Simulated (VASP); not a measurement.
Set up this calculation in VASP 6.6.1, as the native input.

- Task: single point
- Functional: LDA
- Potentials or basis: VASP PAW LDA potentials, release 64 (In_d)
- Cutoff: 520 eV
- k mesh: 12 × 12 × 14
- Occupations: fermi-dirac, width 0.05 eV
- Spin: no spin polarisation
- Dipole correction: no
- Further INCAR settings: ALGO = Normal; EDIFF = 1e-06; NBANDS = 12; ISYM = 0

The structure of In lies in POSCAR:

```
In
1.0
   -1.6041723059      1.6041723059      2.4405141445
    1.6041723059     -1.6041723059      2.4405141445
    1.6041723059      1.6041723059     -2.4405141445
In
1
Direct
    0.0000000000      0.0000000000      0.0000000000
```

These files were run (other wordings do the same):

INCAR

```
SYSTEM = In
PREC = Accurate
ENCUT = 520
EDIFF = 1E-6
ISMEAR = -1
SIGMA = 0.05
LREAL = .False.
LASPH = .True.
NELM = 60
ALGO = Normal
ISIF = 2
LWAVE = .False.
LCHARG = .True.
GGA = CA
LELF = .True.
LVHAR = .True.
NBANDS = 12
ISYM = 0
```

KPOINTS

```
Automatic mesh
0
Gamma
  12 12 14
  0 0 0
```

Potentials or basis: VASP PAW LDA potentials, release 64 (In_d).

Run with:

```sh
$ cat potpaw_LDA.64/In_d/POTCAR > POTCAR
$ mpirun -np 1 vasp_std > vasp.out
```

It gave:

```yaml
Pressure: -0.9 GPa
Band_gap_on_the_k_mesh: zero (an odd number of electrons rules out a gap without spin polarisation)
```

Caveat: spin-orbit coupling is left out, which moves the levels of the heavy elements.

Wall time 2.2 min on 1 thread of Intel(R) Xeon(R) 6975P-C (Granite Rapids), on a shared host, peak memory 0.37 GiB.
